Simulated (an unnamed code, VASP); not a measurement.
## Sb: VASP beside the unnamed code

File INCAR:

```
SYSTEM = Sb
PREC = Accurate ; ENCUT = 600
EDIFF = 1E-6 ; ISMEAR = -1
SIGMA = 0.05 ; LREAL = .False.
LASPH = .True. ; NELM = 150
ALGO = Normal ; ISIF = 3
LWAVE = .False. ; LCHARG = .False.
MAGMOM = 0 0 0 ; LORBIT = 11
LSORBIT = .True. ; GGA_COMPAT = .False.
LORBMOM = .True. ; GGA = PE
IBRION = 2 ; NSW = 60
EDIFFG = -0.005
```

KPOINTS

```
Automatic mesh
0
Gamma
  15 15 15
  0 0 0
```

File POSCAR:

```
Sb
1.0
    0.0000000000      2.4101422642      2.4101422642
    2.4101422642      0.0000000000      2.4101422642
    2.4101422642      2.4101422642      0.0000000000
Sb
1
Direct
    0.0000000000      0.0000000000      0.0000000000
```

Input for the unnamed code:

```yaml
crystal:
  lattice:
    - [0.0, 2.4101422642, 2.4101422642]
    - [2.4101422642, 0.0, 2.4101422642]
    - [2.4101422642, 2.4101422642, 0.0]
  atoms:
    - { symbol: Sb, position: [0.0, 0.0, 0.0] }
kpoints:
  mp_grid: { grid: [15, 15, 15] }
scf:
  occupations: { method: fermi_dirac, width: 0.05 }
hamiltonian:
  xc: pbe
  pseudopotentials: { kind: paw_fr }
output:
  forces: true
  stress: true
  write_density: true
  write_potential: true
  elf: true
  volumetric_format: npy
relax:
  f_tol: 0.005
  max_steps: 40
  cell: {}
magnetization:
  noncollinear: true
  spin_orbit: true
```

Alike in both runs: task relaxation of cell and atoms; functional PBE; k mesh 15 × 15 × 15; occupations fermi-dirac, width 0.05 eV; non-collinear spin, spin-orbit coupling.

|  | VASP | unnamed code |
| --- | --- | --- |
| version | VASP 6.6.1 | unnamed code |
| potentials or method | VASP PAW PBE potentials, release 64 (Sb) | PAW with the unnamed code's default frozen-core files, fully relativistic files with spin-orbit coupling |
| plane-wave cutoff (eV) | 600 | 420 |
| valence electrons in the cell | 5 | 15 |

The unnamed code gave:

| Property | Result |
| --- | --- |
| relaxed volume (Å³/atom) | 27.58 |
| relaxed length of the cell vector where the two differ most in proportion (Å) | 3.391 |

Problem. Which values does VASP return?

Solution. Relaxed volume (Å³/atom): 27.52; relaxed length of the cell vector where the two differ most in proportion (Å): 3.389.

VASP's potentials hold 5 valence electrons a cell and the unnamed code's 15, so a difference there can come from the potentials and not from the codes.

Run times:

|  | VASP | unnamed code |
| --- | --- | --- |
| wall time | not given | 13 s |
| run on | 1 core | 2 threads |
| processor | AMD EPYC 9R45 (Zen 5) | Intel Xeon Platinum 8488C (Sapphire Rapids) |
| launch command | `mpirun -np 1 vasp_ncl > vasp.out` | `dft run input.yaml --threads 2 --pin off --max-ram 5120MiB --backend cpu --events-out ev --progress --plain --runs-dir out` |

Each run was timed once on a shared host, so it is rough. The unnamed code's time covers its whole relaxation, of 4 steps. The unnamed code was a development build. These times show the scale of the cost.
